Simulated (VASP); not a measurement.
# Zr4H (Amm2) in VASP: further runs

Zr4H is run at these levels: PBE; tasks: single point.

Everything below comes from runs of VASP 6.6.1. Logs are shortened: lines on timing, memory, paths and dates and some standing lists are left out, and cuts for length are marked.

## Step 1: The cell of the first run

The structure is orthorhombic, space group Amm2 (No. 38). The conventional cell has a = 7.133 Å, b = 7.578 Å, c = 7.010 Å, α = 90.00°, β = 90.00°, γ = 90.00°. Within 2.9 Å of Zr (site symmetry m) lie 1 H at 2.19 Å. Within 2.7 Å of Zr (site symmetry m) lie 1 H at 2.06 Å. Within 3.3 Å of Zr (site symmetry m) lie 1 H at 2.37 Å and 9 Zr at 3.04 to 3.22 Å. Zr (site symmetry m) has 2 H at 2.04 to 2.29 Å within 2.7 Å. H (site symmetry mm2) has 4 Zr at 2.04 to 2.06 Å within 2.7 Å. H (site symmetry mm2) has 6 Zr at 2.19 to 2.37 Å within 2.9 Å.

## Step 2: Single point, PBE

INCAR

```
PREC = Accurate
ENCUT = 520
EDIFF = 1E-7
ISMEAR = 0
SIGMA = 0.1
LREAL = False
LASPH = True
NELM = 60
ALGO = Normal
ISIF = 2
LWAVE = False
LCHARG = False
GGA = PE
NBANDS = 60
```

KPOINTS

```
Automatic mesh
0
Gamma
  4 4 4
```

POSCAR

```
Zr4H
1.0
    7.1331878982      0.0000000000      0.0000000000
    0.0000000000      3.7888374183      3.5049749572
    0.0000000000     -3.7888374183      3.5049749572
Zr H
8 2
Direct
    0.5000000000      0.1788222575      0.6005702034
    0.0000000000      0.6193597879      0.1515721334
    0.2534490940      0.1027049649      0.1027049649
    0.7472392655      0.6692397163      0.6692397163
    0.5000000000      0.6005702034      0.1788222575
    0.0000000000      0.1515721334      0.6193597879
    0.2527607345      0.6692397163      0.6692397163
    0.7465509060      0.1027049649      0.1027049649
    0.0000000000      0.5343716608      0.5343716608
    0.5000000000      0.8769372627      0.8769372627
```

Potentials or basis: VASP PAW PBE potentials, release 64 (Zr_sv, H).

Launch:

```sh
$ cat potpaw_PBE.64/Zr_sv/POTCAR potpaw_PBE.64/H/POTCAR > POTCAR
$ mpirun -np 1 vasp_std > vasp.out
```

OUTCAR:

```text
PREC = Accurate
   ENCUT = 520
   EDIFF = 1E-7
   ISMEAR = 0
   LREAL = False
   LASPH = True
   NELM = 60
   ISIF = 2
   GGA = PE

 ion  position               nearest neighbor table
   1  0.500  0.179  0.601-  10 2.19   7 3.08   4 3.08   8 3.11   3 3.11   8 3.18   3 3.18   5 3.20
                             4 3.21   7 3.21   5 3.55   5 3.55   6 3.57   6 3.57
   2  0.000  0.619  0.152-   9 2.06   7 3.10   4 3.10   8 3.11   3 3.11   3 3.22   8 3.22   7 3.22
                             4 3.22   6 3.51   6 3.51   6 3.54   5 3.57   5 3.57
   3  0.253  0.103  0.103-  10 2.37   7 3.04   2 3.11   6 3.11   5 3.11   1 3.11   1 3.18   5 3.18
                             2 3.22   6 3.22   8 3.52   8 3.62   7 3.82   7 3.82
   4  0.747  0.669  0.669-   9 2.04  10 2.29   8 3.04   5 3.08   1 3.08   6 3.10   2 3.10   5 3.21
                             1 3.21   2 3.22   6 3.22   7 3.53   7 3.61   8 3.82   8 3.82
   5  0.500  0.601  0.179-  10 2.19   7 3.08   4 3.08   8 3.11   3 3.11   8 3.18   3 3.18   1 3.20
                             4 3.21   7 3.21   1 3.55   1 3.55   2 3.57   2 3.57
   6  0.000  0.152  0.619-   9 2.06   7 3.10   4 3.10   8 3.11   3 3.11   3 3.22   8 3.22   7 3.22
                             4 3.22   2 3.51   2 3.51   2 3.54   1 3.57   1 3.57
   7  0.253  0.669  0.669-   9 2.04  10 2.29   3 3.04   1 3.08   5 3.08   2 3.10   6 3.10   5 3.21
                             1 3.21   2 3.22   6 3.22   4 3.53   4 3.61   3 3.82   3 3.82
   8  0.747  0.103  0.103-  10 2.37   4 3.04   6 3.11   2 3.11   1 3.11   5 3.11   1 3.18   5 3.18
                             2 3.22   6 3.22   3 3.52   3 3.62   4 3.82   4 3.82
   9  0.000  0.534  0.534-   4 2.04   7 2.04   6 2.06   2 2.06
  10  0.500  0.877  0.877-   1 2.19   5 2.19   4 2.29   7 2.29   3 2.37   8 2.37

  LATTYP: Found a base centered orthorhombic cell.
 ALAT       =     7.0099499144
 B/A-ratio  =     1.0809884420
 C/A-ratio  =     1.0175804371

  Lattice vectors:

 A1 = (   0.0000000000,   3.7888374183,   3.5049749572)
 A2 = (   0.0000000000,  -3.7888374183,   3.5049749572)
 A3 = (   7.1331878982,   0.0000000000,   0.0000000000)

Analysis of symmetry for initial positions (statically):
=====================================================================
 Subroutine PRICEL returns:
 Original cell was already a primitive cell.

 Routine SETGRP: Setting up the symmetry group for a
 base centered orthorhombic supercell.

 Subroutine GETGRP returns: Found  4 space group operations
 (whereof  4 operations were pure point group operations)
 out of a pool of  8 trial point group operations.

The static configuration has the point symmetry C_2v.

Analysis of symmetry for dynamics (positions and initial velocities):
=====================================================================
 Subroutine PRICEL returns:
 Original cell was already a primitive cell.

 Routine SETGRP: Setting up the symmetry group for a
 base centered orthorhombic supercell.

 Subroutine GETGRP returns: Found  4 space group operations
 (whereof  4 operations were pure point group operations)
 out of a pool of  8 trial point group operations.

The dynamic configuration has the point symmetry C_2v.

 Subroutine INISYM returns: Found  4 space group operations
 (whereof  4 operations are pure point group operations),
 and found     1 'primitive' translations

----------------------------------------------------------------------------------------

                                     Primitive cell

  volume of cell :     189.4543

  direct lattice vectors                    reciprocal lattice vectors
     7.133187898  0.000000000  0.000000000     0.140189774  0.000000000  0.000000000
     0.000000000  3.788837418  3.504974957     0.000000000  0.131966602  0.142654372
     0.000000000 -3.788837418  3.504974957     0.000000000 -0.131966602  0.142654372

  length of vectors
     7.133187898  5.161408571  5.161408571     0.140189774  0.194333357  0.194333357

  position of ions in fractional coordinates (direct lattice)
     0.500000000  0.178822258  0.600570203
     0.000000000  0.619359788  0.151572133
     0.253449094  0.102704965  0.102704965
     0.747239265  0.669239716  0.669239716
     0.500000000  0.600570203  0.178822258
     0.000000000  0.151572133  0.619359788
     0.252760735  0.669239716  0.669239716
     0.746550906  0.102704965  0.102704965
     0.000000000  0.534371661  0.534371661
     0.500000000  0.876937263  0.876937263

  ion indices of the primitive-cell ions
   primitive index   ion index
                 1           1
                 2           2
                 3           3
                 4           4
                 5           5
                 6           6
                 7           7
                 8           8
                 9           9
                10          10

----------------------------------------------------------------------------------------

 KPOINTS: Automatic mesh

Automatic generation of k-mesh.
 Grid dimensions read from file:
 generate k-points for:    4    4    4

 Generating k-lattice:

  Cartesian coordinates                     Fractional coordinates (reciprocal lattice)
     0.035047444  0.000000000  0.000000000     0.250000000  0.000000000  0.000000000
     0.000000000  0.032991651  0.035663593     0.000000000  0.250000000  0.000000000
     0.000000000 -0.032991651  0.035663593     0.000000000  0.000000000  0.250000000

  Length of vectors
     0.035047444  0.048583339  0.048583339

  Shift w.r.t. Gamma in fractional coordinates (k-lattice)
     0.000000000  0.000000000  0.000000000

 Subroutine IBZKPT returns following result:
 ===========================================

 Found     21 irreducible k-points:

 Following reciprocal coordinates:
            Coordinates               Weight
  0.000000  0.000000  0.000000      1.000000
  0.250000  0.000000  0.000000      2.000000
  0.500000  0.000000  0.000000      1.000000
  0.000000  0.250000  0.000000      4.000000
  0.250000  0.250000  0.000000      8.000000
  0.500000  0.250000  0.000000      4.000000
[... 13 lines left out ...]
  0.250000  0.500000  0.500000      2.000000
  0.500000  0.500000  0.500000      1.000000
   k-points           NKPTS =     21   k-points in BZ     NKDIM =     21   number of bands    NBANDS=     60
   number of dos      NEDOS =    301   number of ions     NIONS =     10
   total plane-waves  NPLWV =  86400
   dimension x,y,z NGX =    54 NGY =   40 NGZ =   40
   dimension x,y,z NGXF=   108 NGYF=   80 NGZF=   80
   ions per type =               8   2
   NGX,Y,Z   is equivalent  to a cutoff of  12.59, 12.88, 12.88 a.u.
   NGXF,Y,Z  is equivalent  to a cutoff of  25.17, 25.77, 25.77 a.u.
 SYSTEM =  unknown system
   PREC   = accura    normal or accurate (medium, high low for compatibility)
   ISTART =      0    job   : 0-new  1-cont  2-samecut
   ICHARG =      2    charge: 1-file 2-atom 10-const
   ISPIN  =      1    spin polarized calculation?
   LNONCOLLINEAR =      F non collinear calculations
   LSORBIT =      F    spin-orbit coupling
   LASPH  =      T    aspherical Exc in radial PAW
   ENCUT  =  520.0 eV  38.22 Ry    6.18 a.u.  13.26  9.60  9.60*2*pi/ulx,y,z
   NELM   =     60;   NELMIN=  2; NELMDL= -5     # of ELM steps
   EDIFF  = 0.1E-06   stopping-criterion for ELM
   LREAL  =      F    real-space projection
   EDIFFG = 0.1E-05   stopping-criterion for IOM
   NSW    =      0    number of steps for IOM
   IBRION =     -1    ionic relax: 0-MD 1-quasi-New 2-CG
   NFREE  =      0    steps in history (QN), initial steepest desc. (CG)
   ISIF   =      2    stress and relaxation
   ISYM   =      2    0-nonsym 1-usesym 2-fastsym
   POTIM  = 0.5000    time-step for ionic-motion
   TEBEG  =    0.0;   TEEND  =   0.0 temperature during run
   PSTRESS=    0.0 pullay stress
   NELECT =      98.0000    total number of electrons
   NUPDOWN=      -1.0000    fix difference up-down
   EMIN   =  10.00;   EMAX   =-10.00  energy-range for DOS
   EFERMI =   0.00;   METHOD = LEGACY
   ISMEAR =     0;   SIGMA  =   0.10  broadening in eV -4-tet -1-fermi 0-gaus
   EFERMI_NEDOS =   21; number of points for ismear=-14 and -15
   IALGO  =     38    algorithm
   IMIX   =      4    mixing-type and parameters
     AMIX     =   0.40;   BMIX     =  1.00
     AMIX_MAG =   1.60;   BMIX_MAG =  1.00
  volume/ion in A,a.u.               =      18.95       127.85
  Fermi-wavevector in a.u.,A,eV,Ry     =   1.314161  2.483405 23.497533  1.727020
  Thomas-Fermi vector in A             =   2.444434
   LORBIT       =      0    0 simple, 1 ext, 2 COOP (PROOUT), +10 PAW based schemes
   GGA     = PE    functional components
   LHFCALC =     F    Hartree Fock is set to
   AEXX    =    0.0000 exact exchange contribution
   IVDW    =     0    specifies the selected vdW correction
   LEPSILON=     F    determine dielectric tensor
   LRPA    =     F    only Hartree local field effects (RPA)
 non-spin polarized calculation
 Gauss-broadening in eV      SIGMA  =   0.10
  energy-cutoff  :      520.00
  volume of cell :      189.45
 maximum number of plane-waves:      5133
 NGX is ok and might be reduce to    54

 number of electron      98.0000000 magnetization

 Free energy of the ion-electron system (eV)
  ---------------------------------------------------
  ext. energy  EPLUGINS =         0.00000000
  ---------------------------------------------------
  free energy    TOTEN  =       -75.77213888 eV

  energy without entropy =      -75.70347820  energy(sigma->0) =      -75.73780854

 E-fermi :   8.7173     XC(G=0): -11.1239

 val. band max:        8.7132970143   @ k =   0.0000   0.2500   0.0000
 cond. band min:       8.7252178266   @ k =   0.5000  -0.2500   0.2500
 fundamental gap:      0.0119208123
 Fermi energy:         8.7173491657

 k-point     1 :       0.0000    0.0000    0.0000
  band No.  band energies     occupation
      1     -39.8808      2.00000
      2     -39.7822      2.00000
      3     -39.7685      2.00000
      4     -39.7406      2.00000
      5     -39.7043      2.00000
      6     -39.6931      2.00000
[... 1312 lines left out ...]
     59      10.7022      0.00000
     60      10.8037      0.00000

------------------------ aborting loop because EDIFF is reached ----------------------------------------

  FORCE on cell =-STRESS in cart. coord.  units (eV):
  Direction    XX          YY          ZZ          XY          YZ          ZX
  --------------------------------------------------------------------------------------
  -------------------------------------------------------------------------------------
  Total       -0.9560752      1.3796377      1.6086780      0.0000000      0.0000000      0.0000000
  in kB       -8.0853363     11.6673192     13.6042673      0.0000000      0.0000000      0.0000000
  external PRESSURE =       5.7287501 kB  Pullay stress =       0.0000000 kB

 VOLUME and BASIS-vectors are now :
 -----------------------------------------------------------------------------
  energy-cutoff  :      520.00
  volume of cell :      189.45
      direct lattice vectors                 reciprocal lattice vectors
     7.133187898  0.000000000  0.000000000     0.140189774  0.000000000  0.000000000
     0.000000000  3.788837418  3.504974957     0.000000000  0.131966602  0.142654372
     0.000000000 -3.788837418  3.504974957     0.000000000 -0.131966602  0.142654372

 POSITION                                       TOTAL-FORCE (eV/Angst)
 -----------------------------------------------------------------------------------
      3.56659     -1.59793      2.73175         0.000000     -0.199888     -0.099011
      0.00000      1.77237      2.70210         0.000000     -0.181008     -0.010450
      1.80790      0.00000      0.71996        -0.097717     -0.000000      0.247724
      5.33020      0.00000      4.69134        -0.224229     -0.000000     -0.134376
      3.56659      1.59793      2.73175         0.000000      0.199888     -0.099011
      0.00000     -1.77237      2.70210         0.000000      0.181008     -0.010450
      1.80299      0.00000      4.69134         0.224229     -0.000000     -0.134376
      5.32529      0.00000      0.71996         0.097717     -0.000000      0.247724
      0.00000      0.00000      3.74592         0.000000     -0.000000     -0.020744
      3.56659      0.00000      6.14729         0.000000     -0.000000      0.012972
 -----------------------------------------------------------------------------------
    total drift:                                0.000000      0.000000     -0.000076

  FREE ENERGIE OF THE ION-ELECTRON SYSTEM (eV)
  ---------------------------------------------------
  free  energy   TOTEN  =       -75.7721388777 eV

  energy  without entropy=      -75.7034782043  energy(sigma->0) =      -75.73780854
```

Wall time 3.1 min (1 thread of Intel Xeon 6975P-C (Granite Rapids), shared host); peak memory 0.37 GiB.

What came out:

- Free energy: -75.7721 eV
- Pressure: 0.6 GPa
- Largest force: 0.266 eV/Å
- Band gap on the k mesh: zero (bands 49 and 50 overlap by 0.63 eV)

Forces in eV/Å, atoms in the order of the input:
```
Zr   0.000 -0.200 -0.099
Zr   0.000 -0.181 -0.010
Zr  -0.098  0.000  0.248
Zr  -0.224  0.000 -0.134
Zr   0.000  0.200 -0.099
Zr   0.000  0.181 -0.010
Zr   0.224  0.000 -0.134
Zr   0.098  0.000  0.248
H    0.000  0.000 -0.021
H    0.000  0.000  0.013
```

Levels at points of the mesh, in eV from the Fermi level:
```
           k point  band 47  band 48  band 49  band 50  band 51  band 52
(0.00, 0.00, 0.00)    -0.35    -0.13     0.30     0.35     0.66     0.77
(0.50, 0.00, 0.00)    -0.26     0.06     0.19     0.26     0.32     0.74
(0.00, 0.50, 0.00)    -0.24    -0.20     0.02     0.10     0.13     0.20
(0.50, 0.50, 0.00)    -0.68    -0.67    -0.30    -0.20    -0.02     0.03
(0.00, 0.50, 0.50)    -0.20    -0.13     0.42     0.56     0.99     1.12
(0.50, 0.50, 0.50)    -0.13    -0.10    -0.02     0.06     0.09     0.29
```

## Step 3: Single point, PBE

This run uses another cell than the first one, of 19.13 Å³/atom.

INCAR

```
  ALGO = Normal
  EDIFF = 1E-7
  ENCUT = 520
  GGA = PE
  ISIF = 2
  ISMEAR = 0
  LASPH = True
  LCHARG = False
  LREAL = False
  LWAVE = False
  NBANDS = 60
  NELM = 80
  PREC = Accurate
  SIGMA = 0.1
```

KPOINTS

```
k-points
0
Gamma
  4 4 4
```

POSCAR

```
Zr4H
1.0
    6.6349393723      0.0000000000      0.0000000000
    0.0000000000      3.9127099005      3.6847506263
    0.0000000000     -3.9127099005      3.6847506263
Zr H
8 2
Direct
    0.5000000000      0.1688148488      0.6078317113
    0.0000000000      0.6090760279      0.1604095284
    0.2364568339      0.1084039212      0.1084039212
    0.7402082723      0.6712726197      0.6712726197
    0.5000000000      0.6078317113      0.1688148488
    0.0000000000      0.1604095284      0.6090760279
    0.2597917277      0.6712726197      0.6712726197
    0.7635431661      0.1084039212      0.1084039212
    0.0000000000      0.5251585444      0.5251585444
    0.5000000000      0.8748789255      0.8748789255
```

Potentials or basis: VASP PAW PBE potentials, release 64 (Zr_sv, H).

Launch:

```sh
$ cat potpaw_PBE.64/Zr_sv/POTCAR potpaw_PBE.64/H/POTCAR > POTCAR
$ mpirun -np 1 vasp_std > vasp.out
```

Wall time 2.9 min (1 thread of Intel Xeon 6975P-C (Granite Rapids), shared host); peak memory 0.35 GiB.

The run converged. Its results:

- Free energy: -75.9743 eV
- Pressure: -0.1 GPa
- Largest force: 0.027 eV/Å
- Band gap on the k mesh: zero (bands 49 and 50 overlap by 0.71 eV)

Forces in eV/Å, atoms in the order of the input:
```
Zr   0.000  0.006  0.003
Zr   0.000  0.027 -0.001
Zr  -0.004  0.000 -0.005
Zr   0.008  0.000  0.004
Zr   0.000 -0.006  0.003
Zr   0.000 -0.027 -0.001
Zr  -0.008  0.000  0.004
Zr   0.004  0.000 -0.005
H    0.000  0.000  0.000
H    0.000  0.000 -0.002
```

Stress tensor (GPa, compression positive):
```
-0.01  0.00  0.00
 0.00 -0.14  0.00
 0.00  0.00 -0.04
```

Levels at points of the mesh, in eV from the Fermi level:
| k point | band 45 | band 46 | band 47 | band 48 | band 49 | band 50 | band 51 | band 52 | band 53 | band 54 |
| --- | --- | --- | --- | --- | --- | --- | --- | --- | --- | --- |
| (0.00, 0.00, 0.00) | -0.60 | -0.12 | 0.01 | 0.08 | 0.36 | 0.40 | 0.47 | 0.50 | 0.66 | 0.67 |
| (0.50, 0.00, 0.00) | -0.48 | -0.47 | -0.30 | -0.25 | -0.17 | -0.17 | 0.62 | 0.65 | 1.06 | 1.08 |
| (0.00, 0.50, 0.00) | -0.84 | -0.39 | -0.38 | -0.17 | -0.12 | 0.02 | 0.31 | 0.63 | 0.80 | 0.88 |
| (0.50, 0.50, 0.00) | -1.03 | -0.68 | -0.64 | -0.63 | -0.30 | -0.18 | -0.10 | -0.09 | 0.01 | 0.07 |
| (0.00, 0.50, 0.50) | -0.65 | -0.65 | -0.58 | -0.54 | 0.35 | 0.42 | 0.84 | 0.88 | 1.46 | 1.49 |
| (0.50, 0.50, 0.50) | -0.48 | -0.43 | -0.35 | -0.25 | -0.06 | 0.03 | 0.08 | 0.13 | 0.14 | 0.16 |
